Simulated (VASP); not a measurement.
# Cr (P6_3/mmc) in VASP: settings compared

Aim: see how the results for Cr move with the level of theory and the settings. Levels: PBEsol+U, LDA. Tasks: single point, elastic constants.

All numbers are computed with VASP 6.6.1; they aren't measurements. Logs are shortened: lines on timing, memory, paths and dates and some standing lists are left out, and cuts for length are marked.

## (1) The cell of the first run

Symmetry: P6_3/mmc, No. 194, hexagonal system. The conventional cell has a = 2.714 Å, b = 2.714 Å, c = 4.410 Å, α = 90.00°, β = 90.00°, γ = 120.00°. Cr (site symmetry -6m2) has 12 Cr at 2.71 Å within 3.6 Å.

This isn't the form of Cr at room conditions, which is bcc.

## (2) Single point, PBEsol+U, collinear spin, antiferromagnetic start

INCAR reads:

```
ALGO = Normal
EDIFF = 1E-6
ENCUT = 700
GGA = PS
GGA_COMPAT = False
ISIF = 2
ISMEAR = -5
ISPIN = 2
LASPH = True
LCHARG = False
LDAU = True
LDAUJ = 0
LDAUL = 2
LDAUPRINT = 1
LDAUTYPE = 2
LDAUU = 4
LMAXMIX = 4
LORBIT = 11
LREAL = False
LWAVE = False
MAGMOM = 3 -3
NBANDS = 25
NELM = 200
PREC = Accurate
SIGMA = 0.1
```

KPOINTS reads:

```
k-points
0
Gamma
  11 11 6
```

POSCAR reads:

```
Cr
1.0
    2.7140000000      0.0000000000      0.0000000000
   -1.3570000000      2.3503929459      0.0000000000
    0.0000000000      0.0000000000      4.4100000000
Cr
2
Direct
    0.6666666667      0.3333333333      0.7500000000
    0.3333333333      0.6666666667      0.2500000000
```

Potentials or basis: VASP PAW PBE potentials, release 64 (Cr_sv).

Launch:

```console
cat potpaw_PBE.64/Cr_sv/POTCAR > POTCAR
mpirun -np 1 vasp_std > vasp.out
```

OUTCAR:

```text
EDIFF = 1E-6
   ENCUT = 700
   GGA = PS
   ISIF = 2
   ISMEAR = -5
   ISPIN = 2
   LASPH = True
   LORBIT = 11
   LREAL = False
   NELM = 200
   PREC = Accurate

 ion  position               nearest neighbor table
   1  0.667  0.333  0.750-   2 2.71   2 2.71   2 2.71   2 2.71   2 2.71   2 2.71
   2  0.333  0.667  0.250-   1 2.71   1 2.71   1 2.71   1 2.71   1 2.71   1 2.71

  LATTYP: Found a hexagonal cell.
 ALAT       =     2.7140000000
 C/A-ratio  =     1.6249078850

  Lattice vectors:

 A1 = (   2.7140000000,   0.0000000000,   0.0000000000)
 A2 = (  -1.3570000000,   2.3503929459,   0.0000000000)
 A3 = (   0.0000000000,   0.0000000000,   4.4100000000)

Analysis of symmetry for initial positions (statically):
=====================================================================
 Subroutine PRICEL returns:
 Original cell was already a primitive cell.

 Routine SETGRP: Setting up the symmetry group for a
 hexagonal supercell.

 Subroutine GETGRP returns: Found 24 space group operations
 (whereof 12 operations were pure point group operations)
 out of a pool of 24 trial point group operations.

The static configuration has the point symmetry D_3d.
 The point group associated with its full space group is D_6h.

Analysis of symmetry for dynamics (positions and initial velocities):
=====================================================================
 Subroutine PRICEL returns:
 Original cell was already a primitive cell.

 Routine SETGRP: Setting up the symmetry group for a
 hexagonal supercell.

 Subroutine GETGRP returns: Found 24 space group operations
 (whereof 12 operations were pure point group operations)
 out of a pool of 24 trial point group operations.

The dynamic configuration has the point symmetry D_3d.
 The point group associated with its full space group is D_6h.

Analysis of structural, dynamic, and magnetic symmetry:
[... 207 lines left out ...]
 -0.0000  0.7592 -0.0000  0.0000  0.0000
 -0.0000 -0.0000  0.6379 -0.0000  0.0000
 -0.0000  0.0000 -0.0000  0.7592 -0.0000
  0.0000  0.0000  0.0000 -0.0000  0.6842

 occupancies and eigenvectors

  o =  0.0350  v =  0.9909 -0.0000 -0.0000  0.0000  0.1345  0.0000  0.0000  0.0000  0.0000  0.0000      0.0000  0.0000  0.0000  0.0000  0.0000  0.0000  0.0000  0.0000  0.0000  0.0000
  o =  0.0350  v =  0.1345  0.0000  0.0000 -0.0000 -0.9909  0.0000  0.0000  0.0000  0.0000  0.0000      0.0000  0.0000  0.0000  0.0000  0.0000  0.0000  0.0000  0.0000  0.0000  0.0000
  o =  0.0397  v = -0.0000  0.0000 -1.0000  0.0000 -0.0000  0.0000  0.0000  0.0000  0.0000  0.0000      0.0000  0.0000  0.0000  0.0000  0.0000  0.0000  0.0000  0.0000  0.0000  0.0000
  o =  0.0431  v =  0.0000 -0.0000 -0.0000 -1.0000  0.0000  0.0000  0.0000  0.0000  0.0000  0.0000      0.0000  0.0000  0.0000  0.0000  0.0000  0.0000  0.0000  0.0000  0.0000  0.0000
  o =  0.0431  v = -0.0000  1.0000  0.0000 -0.0000  0.0000  0.0000  0.0000  0.0000  0.0000  0.0000      0.0000  0.0000  0.0000  0.0000  0.0000  0.0000  0.0000  0.0000  0.0000  0.0000
  o =  0.6379  v =  0.0000  0.0000  0.0000  0.0000  0.0000  0.0000  0.0000 -1.0000  0.0000  0.0000      0.0000  0.0000  0.0000  0.0000  0.0000  0.0000  0.0000  0.0000  0.0000  0.0000
  o =  0.6842  v =  0.0000  0.0000  0.0000  0.0000  0.0000  0.0000 -0.0000  0.0000 -0.0000  1.0000      0.0000  0.0000  0.0000  0.0000  0.0000  0.0000  0.0000  0.0000  0.0000  0.0000
  o =  0.6842  v =  0.0000  0.0000  0.0000  0.0000  0.0000  1.0000  0.0000  0.0000  0.0000  0.0000      0.0000  0.0000  0.0000  0.0000  0.0000  0.0000  0.0000  0.0000  0.0000  0.0000
  o =  0.7592  v =  0.0000  0.0000  0.0000  0.0000  0.0000  0.0000 -0.0000  0.0000  1.0000  0.0000      0.0000  0.0000  0.0000  0.0000  0.0000  0.0000  0.0000  0.0000  0.0000  0.0000
  o =  0.7592  v =  0.0000  0.0000  0.0000  0.0000  0.0000  0.0000  1.0000  0.0000  0.0000  0.0000      0.0000  0.0000  0.0000  0.0000  0.0000  0.0000  0.0000  0.0000  0.0000  0.0000

 number of electron      27.9999988 magnetization       0.0000000

 Free energy of the ion-electron system (eV)
  ---------------------------------------------------
  ext. energy  EPLUGINS =         0.00000000
  ---------------------------------------------------
  free energy    TOTEN  =       -12.86535968 eV

  energy without entropy =      -12.86535968  energy(sigma->0) =      -12.86535968

 E-fermi :  11.6466     XC(G=0): -12.5050

 val. band max:       11.7532967898   @ k =   0.0909  -0.0000   0.0000
 cond. band min:      11.5567954995   @ k =   0.4545  -0.0000   0.5000
 fundamental gap:     -0.1965012903
 Fermi energy:        11.6466213396

 spin component 1

 k-point     1 :       0.0000    0.0000    0.0000
  band No.  band energies     occupation
      1     -60.7648      1.00000
      2     -57.1561      1.00000
      3     -32.2404      1.00000
      4     -32.0701      1.00000
      5     -32.0701      1.00000
      6     -28.6599      1.00000
[... 1337 lines left out ...]
     24      28.2591      0.00000
     25      29.9285      0.00000

 [... further k-points ...]
[... 5 lines left out ...]
  --------------------------------------------------------------------------------------
  -------------------------------------------------------------------------------------
  Total        5.4153635      5.4153635      0.5366248      0.0000000      0.0000000     -0.0000000
  in kB      308.4247960    308.4247960     30.5627500      0.0000000      0.0000000     -0.0000000
  external PRESSURE =     215.8041140 kB  Pullay stress =       0.0000000 kB

 VOLUME and BASIS-vectors are now :
 -----------------------------------------------------------------------------
  energy-cutoff  :      700.00
  volume of cell :       28.13
      direct lattice vectors                 reciprocal lattice vectors
     2.714000000  0.000000000  0.000000000     0.368459838  0.212730387  0.000000000
    -1.357000000  2.350392946  0.000000000     0.000000000  0.425460773  0.000000000
     0.000000000  0.000000000  4.410000000     0.000000000  0.000000000  0.226757370

 POSITION                                       TOTAL-FORCE (eV/Angst)
 -----------------------------------------------------------------------------------
      1.35700      0.78346      3.30750         0.000000      0.000000      0.000000
     -0.00000      1.56693      1.10250        -0.000000      0.000000     -0.000000
 -----------------------------------------------------------------------------------
    total drift:                               -0.000000      0.000000     -0.000000

  FREE ENERGIE OF THE ION-ELECTRON SYSTEM (eV)
  ---------------------------------------------------
  free  energy   TOTEN  =       -12.8653596848 eV

  energy  without entropy=      -12.8653596848  energy(sigma->0) =      -12.86535968

 total charge

# of ion       s       p       d       tot
------------------------------------------
    1        2.171   5.982   3.695  11.848
    2        2.171   5.982   3.695  11.848
--------------------------------------------------
tot          4.343  11.964   7.389  23.696

 magnetization (x)

# of ion       s       p       d       tot
------------------------------------------
    1        0.020   0.025   3.308   3.353
    2       -0.020  -0.025  -3.308  -3.353
--------------------------------------------------
tot          0.000   0.000   0.000   0.000
```

OSZICAR:

```text
N       E                     dE             d eps       ncg     rms          rms(c)
DAV:   1     0.609940169566E+03    0.60994E+03   -0.17538E+04  7121   0.449E+03
DAV:   2     0.356611464148E+02   -0.57428E+03   -0.55140E+03  7469   0.795E+02
DAV:   3    -0.787115518748E+01   -0.43532E+02   -0.42295E+02  8980   0.250E+02
DAV:   4    -0.125803987312E+02   -0.47092E+01   -0.46033E+01 12166   0.555E+01
DAV:   5    -0.132820332215E+02   -0.70163E+00   -0.70080E+00  9224   0.186E+01    0.186E+01
DAV:   6    -0.115795009841E+02    0.17025E+01   -0.16853E+01  8444   0.711E+01    0.187E+01
DAV:   7    -0.125724698469E+02   -0.99297E+00   -0.23830E+00 11480   0.209E+01    0.753E+00
DAV:   8    -0.127774562815E+02   -0.20499E+00   -0.70762E-01 10582   0.132E+01    0.419E+00
DAV:   9    -0.128591072005E+02   -0.81651E-01   -0.43721E-01  9552   0.107E+01    0.100E+00
DAV:  10    -0.128640549177E+02   -0.49477E-02   -0.19934E-02 11832   0.203E+00    0.513E-01
DAV:  11    -0.128650769744E+02   -0.10221E-02   -0.18601E-03 11511   0.684E-01    0.178E-01
DAV:  12    -0.128653370349E+02   -0.26006E-03   -0.53987E-04 11288   0.228E-01    0.883E-02
DAV:  13    -0.128653510925E+02   -0.14058E-04   -0.67137E-05 10128   0.137E-01    0.280E-02
DAV:  14    -0.128653567076E+02   -0.56151E-05   -0.11369E-05 10568   0.311E-02    0.114E-02
DAV:  15    -0.128653587004E+02   -0.19928E-05   -0.15470E-06  5047   0.146E-02    0.426E-03
DAV:  16    -0.128653596848E+02   -0.98438E-06   -0.72785E-07  4464   0.918E-03
   1 F= -.12865360E+02 E0= -.12865360E+02  d E =0.000000E+00  mag=     0.0000
```

Wall time 49 s (1 thread of Intel Xeon 6975P-C (Granite Rapids), shared host); peak memory 0.24 GiB.

What came out:

```
Free energy                                           : -12.8654 eV
Pressure                                              : 21.6 GPa
Band gap on the k mesh                                : zero (filled and empty bands overlap)
Net moment                                            : 0.00 μB per cell
Site moments                                          : Cr +3.35, -3.35 μB
Valence electrons inside the program's atomic spheres : Cr 11.85
```

Levels at points of the mesh, in eV from the Fermi level:
Spin up:
```
           k point  band 11  band 12  band 13  band 14  band 15  band 16  band 17  band 18
(0.00, 0.00, 0.00)    -2.23    -2.23    -1.25    -1.25    -0.38     0.76     3.19     3.19
(0.00, 0.00, 0.50)    -2.52    -2.26    -2.26    -1.29    -1.29     1.51     3.36     3.36
```
Spin down:
| k point | band 11 | band 12 | band 13 | band 14 | band 15 | band 16 | band 17 | band 18 |
| --- | --- | --- | --- | --- | --- | --- | --- | --- |
| (0.00, 0.00, 0.00) | -2.23 | -2.23 | -1.25 | -1.25 | -0.38 | 0.76 | 3.19 | 3.19 |
| (0.00, 0.00, 0.50) | -2.52 | -2.26 | -2.26 | -1.29 | -1.29 | 1.51 | 3.36 | 3.36 |

Eigenvalues of the final occupation matrices:
```
    site  spin  trace               eigenvalues
site 1 d     1   3.52  0.64 0.68 0.68 0.76 0.76
site 1 d     2   0.20  0.04 0.04 0.04 0.04 0.04
site 2 d     1   0.20  0.04 0.04 0.04 0.04 0.04
site 2 d     2   3.52  0.64 0.68 0.68 0.76 0.76
```

Caveat: the stress differs along the axes, from 3 to 31 GPa; the antiferromagnetic order is the one typed at the start, and another may lie lower; the PAW data sets were made with another functional, which shifts forces and pressure a little; the U is typed as a test and isn't derived for this compound; tetrahedron occupations give inexact forces and stress in metals.

## (3) Elastic constants, LDA, collinear spin, ferromagnetic start

INCAR reads:

```
  ALGO = Fast
  EDIFF = 1E-8
  ENCUT = 600
  GGA = CA
  IBRION = 6
  ISIF = 3
  ISMEAR = -1
  ISPIN = 2
  LASPH = T
  LCHARG = F
  LMAXMIX = 4
  LORBIT = 11
  LREAL = F
  LWAVE = F
  MAGMOM = 3 3
  NELM = 150
  NFREE = 2
  NSW = 1
  POTIM = 0.015
  PREC = Accurate
  SIGMA = 0.05
```

KPOINTS reads:

```
k-points
0
Gamma
  8 8 5
```

POSCAR is that of step 2.

Potentials or basis: VASP PAW LDA potentials, release 64 (Cr_pv).

Launch:

```console
cat potpaw_LDA.64/Cr_pv/POTCAR > POTCAR
mpirun -np 1 vasp_std > vasp.out
```

OUTCAR:

```text
EDIFF = 1E-8
   ENCUT = 600
   GGA = CA
   IBRION = 6
   ISIF = 3
   ISMEAR = -1
   ISPIN = 2
   LASPH = T
   LORBIT = 11
   LREAL = F
   NELM = 150
   NFREE = 2
   NSW = 1
   POTIM = 0.015
   PREC = Accurate

 ion  position               nearest neighbor table
[... 1564 lines left out ...]

 ELASTIC MODULI CONTR FROM IONIC RELAXATION (kBar)
 Direction    XX          YY          ZZ          XY          YZ          ZX
 --------------------------------------------------------------------------------
 XX          -0.0000     -0.0000     -0.0000      0.0000      0.0000      0.0000
 YY          -0.0000     -0.0000     -0.0000      0.0000      0.0000      0.0000
 ZZ          -0.0000     -0.0000     -0.0000      0.0000      0.0000      0.0000
 XY           0.0000      0.0000      0.0000     -0.0000     -0.0000      0.0000
 YZ           0.0000      0.0000      0.0000     -0.0000     -0.0000      0.0000
 ZX           0.0000      0.0000      0.0000      0.0000      0.0000      0.0000
 --------------------------------------------------------------------------------

 TOTAL ELASTIC MODULI (kBar)
 Direction    XX          YY          ZZ          XY          YZ          ZX
 --------------------------------------------------------------------------------
 XX        -300.1007   1733.8114   1370.0279      0.0000      0.0000      0.0000
 YY        1733.8114   -300.1007   1370.0279      0.0000      0.0000      0.0000
 ZZ        1370.0279   1370.0279    709.1341      0.0000     -0.0000      0.0000
 XY           0.0000      0.0000      0.0000  -1016.9560     -0.0000      0.0000
 YZ           0.0000      0.0000     -0.0000     -0.0000   -890.6987      0.0000
 ZX           0.0000      0.0000      0.0000      0.0000      0.0000   -890.6989
 --------------------------------------------------------------------------------

 total charge

# of ion       s       p       d       tot
------------------------------------------
    1        0.377   6.270   4.082  10.729
    2        0.377   6.270   4.082  10.729
--------------------------------------------------
tot          0.754  12.539   8.164  21.457

 magnetization (x)

# of ion       s       p       d       tot
------------------------------------------
    1        0.000   0.000   0.000   0.000
    2        0.000   0.000   0.000   0.000
--------------------------------------------------
tot          0.000   0.000   0.001   0.001
```

OSZICAR:

```text
N       E                     dE             d eps       ncg     rms          rms(c)
DAV:   1     0.257145510386E+03    0.25715E+03   -0.15192E+04  2280   0.165E+03
DAV:   2    -0.127506553278E+02   -0.26990E+03   -0.26464E+03  2304   0.455E+02
DAV:   3    -0.214923410218E+02   -0.87417E+01   -0.85786E+01  2400   0.969E+01
[... 337 lines left out ...]
RMM:  10    -0.194633416545E+02   -0.24576E-06   -0.26912E-06  3678   0.602E-03    0.234E-03
RMM:  11    -0.194633417593E+02   -0.10481E-06   -0.10567E-06  3472   0.386E-03    0.806E-04
RMM:  12    -0.194633417943E+02   -0.34985E-07   -0.38555E-07  3148   0.193E-03    0.602E-04
RMM:  13    -0.194633418087E+02   -0.14376E-07   -0.14164E-07  2733   0.113E-03    0.355E-04
RMM:  14    -0.194633418141E+02   -0.54879E-08   -0.45887E-08  2377   0.626E-04
  17 F= -.19463342E+02 E0= -.19438803E+02  d E =-.490783E-01  mag=     0.0008
```

It took 39 min on 1 thread of Intel Xeon 8259CL, shared host; peak memory 0.31 GiB.

Results:

```
Net moment                                            : 0.00 μB per cell
Valence electrons inside the program's atomic spheres : Cr 10.73
Voigt bulk modulus                                    : 62 GPa
Highest phonon frequency at Γ                         : 229 cm⁻¹
Most unstable mode                                    : 157i cm⁻¹
```

Phonon frequencies in cm⁻¹ (negative: imaginary):
| q point | frequencies |
| --- | --- |
| (0.000, 0.000, 0.000) | -157 -157 0 0 0 229 |

Elastic tensor in Voigt notation (GPa, in the Cartesian axes of the cell as first typed):
```
 -72  132  100    0    0    0
 132  -72  100    0    0    0
 100  100   38    0    0    0
   0    0    0  -89    0    0
   0    0    0    0  -89    0
   0    0    0    0    0 -102
```

Clamped-ion elastic tensor (GPa):
```
 -72  132  100    0    0    0
 132  -72  100    0    0    0
 100  100   38    0    0    0
   0    0    0  -89    0    0
   0    0    0    0  -89    0
   0    0    0    0    0 -102
```

Pressure term: the pressures along x, y and z are −41.6, −41.6 and −33.2 GPa, from the first "in kB" line of OUTCAR. That line isn't among those quoted here. With IBRION = 6, VASP's tables follow a convention in which the nine constants of the upper-left block (C11, C12, …, C33) lack the cell's pressure, while stability, moduli and sound speeds follow from the slopes of stress against strain, which include it. So each of those nine had the mean of the pressures along its two axes added, and the others, such as C44, are unchanged. For a stress that isn't hydrostatic this is approximate, and the constants may still be off by about 8.4 GPa. That makes C11 −72 GPa in place of −30, and the Voigt bulk modulus 62 GPa in place of 101. The table in the OUTCAR excerpt is as VASP printed it.

Caveat: the cell is under stress, which shifts elastic constants; some modes are imaginary; the elastic tensor has a negative eigenvalue, so either the cell is unstable as it stands or the mesh is too thin; the moments typed at the start vanished in this run.
